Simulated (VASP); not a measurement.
Here is a VASP 6.6.1 calculation.

File INCAR:

```
SYSTEM = MgSe
ALGO = Normal
EDIFF = 1E-6
ENCUT = 600
GGA = PE
GGA_COMPAT = .False.
ISIF = 2
ISMEAR = -1
LASPH = .True.
LCHARG = .False.
LREAL = .False.
LWAVE = .False.
NBANDS = 11
NELM = 120
PREC = Accurate
SIGMA = 0.02
```

Contents of KPOINTS:

```
k-points
0
Gamma
  8 8 8
  0 0 0
```

POSCAR

```
MgSe
1.0
    0.0000000000      2.9735414862      2.9140706565
    2.9735414862      0.0000000000      2.9140706565
    2.9735414862      2.9735414862      0.0000000000
Mg Se
1 1
Direct
    0.0000000000      0.0000000000      0.0000000000
    0.2500000000      0.2500000000      0.2500000000
```

Potentials or basis: VASP PAW PBE potentials, release 64 (Mg, Se).

Run with:

```sh
$ cat potpaw_PBE.64/Mg/POTCAR potpaw_PBE.64/Se/POTCAR > POTCAR
$ mpirun -np 1 vasp_std > vasp.out
```

Task: What does it give for the pressure?

Result: 2.1 GPa.

Task: What does it give for the band gap on the k mesh?

Result: 2.69 eV, direct.

Stress tensor (GPa, compression positive):
```
2.03 0.00 0.00
0.00 2.03 0.00
0.00 0.00 2.34
```

Caveat: the cell differs from its parent crystal (uniaxial z strain -2.0%).

Timing: the PBE single point behind this (2 atoms in its input) took 25 s (wall time) on one MPI rank of AMD EPYC 9R45 (Zen 5). The host was shared with other jobs.
